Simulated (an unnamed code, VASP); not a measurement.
**Two plane-wave programs on CaInC4N4**

Contents of INCAR:

```
SYSTEM = CaInC4N4
PREC = Accurate
ENCUT = 600
EDIFF = 1E-7
ISMEAR = 0
SIGMA = 0.1
LREAL = .FALSE.
LASPH = .TRUE.
NELM = 80
ALGO = Normal
ISIF = 3
LWAVE = .FALSE.
LCHARG = .FALSE.
GGA = PE
IBRION = 2
NSW = 90
EDIFFG = -0.04
```

File KPOINTS:

```
Automatic mesh
0
G
  4 4 4
  0 0 0
```

Contents of POSCAR:

```
CaInC4N4
1.0
    6.2134436000      0.0000000000      0.0000000000
    0.0000000000      6.2134436000      0.0000000000
    0.0000000000      0.0000000000      6.2134436000
Ca In C N
1 1 4 4
Direct
    0.5000000000      0.5000000000      0.5000000000
    0.0000000000      0.0000000000      0.0000000000
    0.1859319800      0.1859319800      0.1859319800
    0.1859319800      0.8140680200      0.8140680200
    0.8140680200      0.1859319800      0.8140680200
    0.8140680200      0.8140680200      0.1859319800
    0.2946478300      0.2946478300      0.2946478300
    0.2946478300      0.7053521700      0.7053521700
    0.7053521700      0.2946478300      0.7053521700
    0.7053521700      0.7053521700      0.2946478300
```

Input for the unnamed code:

```yaml
crystal:
  lattice:
    - [6.2134436, 0.0, 0.0]
    - [0.0, 6.2134436, 0.0]
    - [0.0, 0.0, 6.2134436]
  atoms:
    - { symbol: Ca, position: [0.5, 0.5, 0.5] }
    - { symbol: In, position: [0.0, 0.0, 0.0] }
    - { symbol: C, position: [0.18593198, 0.18593198, 0.18593198] }
    - { symbol: C, position: [0.18593198, 0.81406802, 0.81406802] }
    - { symbol: C, position: [0.81406802, 0.18593198, 0.81406802] }
    - { symbol: C, position: [0.81406802, 0.81406802, 0.18593198] }
    - { symbol: "N", position: [0.29464783, 0.29464783, 0.29464783] }
    - { symbol: "N", position: [0.29464783, 0.70535217, 0.70535217] }
    - { symbol: "N", position: [0.70535217, 0.29464783, 0.70535217] }
    - { symbol: "N", position: [0.70535217, 0.70535217, 0.29464783] }
basis:
  ecutwfc: 420
kpoints:
  mp_grid: { grid: [4, 4, 4] }
hamiltonian:
  xc: pbe
scf:
  occupations: { method: gaussian, width: 0.1 }
  lower_state_search: "off"
output:
  forces: true
  stress: true
  eigenvalues: true
relax:
  adjacent_minimum: "off"
  f_tol: 0.04
  max_steps: 70
  cell: { stress_tol: 0.4 }
```

Alike in both runs: task relaxation of cell and atoms; functional PBE; k mesh 4 × 4 × 4; occupations gaussian, width 0.1 eV; no spin polarisation.

|  | VASP | unnamed code |
| --- | --- | --- |
| version | VASP 6.6.1 | unnamed code |
| potentials or method | VASP PAW PBE potentials, release 64 (Ca_sv, In_d, C, N), cutoff 600 eV | scalar-relativistic, plane waves, PAW |
| valence electrons in the cell | 59 | 59 |

|  | VASP | unnamed code | unnamed code less VASP |
| --- | --- | --- | --- |
| gap on the k mesh at the Fermi level, each at its own relaxed structure (eV) | none | none | - |
| relaxed volume (Å³/atom) | 28.39 | 28.27 | -0.121 |
| relaxed length of the cell vector where the two differ most in proportion (Å) | 6.573 | 6.563 | -0.0094 |

A gap of «none» marks a metal or a gap that the smearing closes.

Noted on VASP's run: the standard files for N, O and F lose accuracy on very short bonds; the volume moved by over 15 %.

Time and hardware:

- unnamed code: 20 s of wall time on 1 thread of an AMD EPYC 9R45 (Zen 5), started by `dft run input.yaml --threads 1 --pin off --max-ram 2560MiB --backend cpu --events-out ev --progress --plain --runs-dir out`.

Each time is that of a single run on a host shared with other jobs, which can slow it. The unnamed code's time covers its whole relaxation, of 6 steps. The unnamed code was a development build. These times show the scale of the cost.
